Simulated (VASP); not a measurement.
A run of VASP 6.6.1:

File INCAR:

```
PREC = Accurate ; ENCUT = 520
EDIFF = 1E-6 ; ISMEAR = -1
SIGMA = 0.01 ; LREAL = False
LASPH = True ; NELM = 120
ALGO = Normal ; ISIF = 2
LWAVE = False ; LCHARG = False
GGA = PE ; NBANDS = 82
NELECT = 130.0 ; GGA_COMPAT = False
```

The input KPOINTS:

```
Automatic mesh
0
Gamma
  2 2 2
  0.5 0.5 0.5
```

Contents of POSCAR:

```
Si8HO16
1.0
    0.0000000000      5.0813926894      7.0944098913
    5.0813926894      0.0000000000      7.0944098913
    5.0813926894      5.0813926894      0.0000000000
Si O H
8 16 1
Direct
    0.2314482904      0.2598510193      0.4703084559
    0.7418666397      0.7697198946      0.9318912657
    0.0770748009      0.6730291015      0.1217854595
    0.5873833976      0.1824000953      0.5988920790
    0.3983265362      0.8669774656      0.3336054752
    0.8663595544      0.3565702835      0.8674091054
   -0.0133030457      0.0312198062      0.2574126899
    0.5323960258      0.4492743334      0.8512159255
    0.0534554336      0.2584467739      0.6611237158
    0.5152584202      0.8556525179      0.0896501013
    0.5128466581      0.3293429501      0.7462235880
    0.9962351184      0.8409597468      0.2458349040
    0.3795166917      0.2802343727      0.5273443640
    0.8937918476      0.7694754276      1.0096726767
    0.1707016084      0.9191304646      0.3805395238
    0.6985444346      0.2803376262      1.0088431192
    0.0326435327      0.1621786110      0.0379910946
    0.6650972967      0.5437432411      0.7146477151
    0.3799838578      0.0442174008      0.3861951089
    0.8567443561      0.5398585615      0.9064873530
    0.2909837719      0.6242537379      0.9511284805
    0.7660688522      0.1844463910      0.4032943462
    0.1243418614      0.4567739264      0.2819458375
    0.6914475553      0.9393475183      0.7136794155
    0.5261564748      0.6609186552      0.4587428655
```

Potentials or basis: VASP PAW PBE potentials, release 64 (Si, O, H).

The run is started by

```sh
$ cat potpaw_PBE.64/Si/POTCAR potpaw_PBE.64/O/POTCAR potpaw_PBE.64/H/POTCAR > POTCAR
$ mpirun -np 1 vasp_std > vasp.out
```

Hardware: 1 thread of Oxide Virtual Turin-like Processor, on a shared host.

How long does it take, and how much memory?

Run time: 22 min on 1 thread of Oxide Virtual Turin-like Processor, with other jobs on the host, peak memory 0.73 GiB. Counts: scf iterations 16, k points 16.
